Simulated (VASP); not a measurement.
The system is CsI.

```
Cs I
1.0
     4.58091    0.22944    0.22944
     0.22944    4.58091    0.22944
     0.22944    0.22944    4.58091
Cs I
1 1
Direct
  0.00000 0.00000 0.00000
  0.50000 0.50000 0.50000
```

This cell differs from its parent crystal: epitaxial 111 strain -5.6%.

Base run:

| Property | Result |
| --- | --- |
| Program | VASP 6.6.1 |
| Functional | HSE06 |
| Potentials or basis | VASP PAW PBE potentials, release 64 (Cs_sv, I) |
| Cutoff | 400 eV |
| k mesh | 4 × 4 × 4 |
| Occupations | gaussian, width 0.01 eV |
| Spin | no spin polarisation |

Its results: band gap on the k mesh 4.88 eV (least direct gap 4.91 eV); pressure 0.9 GPa.

Task: The run is repeated on the same cell with these changes: functional from HSE06 to r2SCAN; cutoff from 400 eV to 550 eV; k mesh from 4 × 4 × 4 to 6 × 6 × 6. What comes out?

Result: Band gap on the k mesh 4.59 eV (least direct gap 4.62 eV); pressure 0.8 GPa.

Several settings changed at once.

Caveats: the PAW data sets were made with another functional, which shifts forces and pressure a little; spin-orbit coupling is left out, which moves the levels of the heavy elements.

A k mesh can miss the band edges.

Wall-clock times with 2 atoms in the input: r2SCAN single point, 2.8 min; HSE06 single point, 12 min. They ran on one MPI rank of Intel Xeon 8259CL. Launch command: `mpirun -np 1 vasp_std > vasp.out`. This isn't a like-for-like benchmark. The hosts were shared with other jobs.
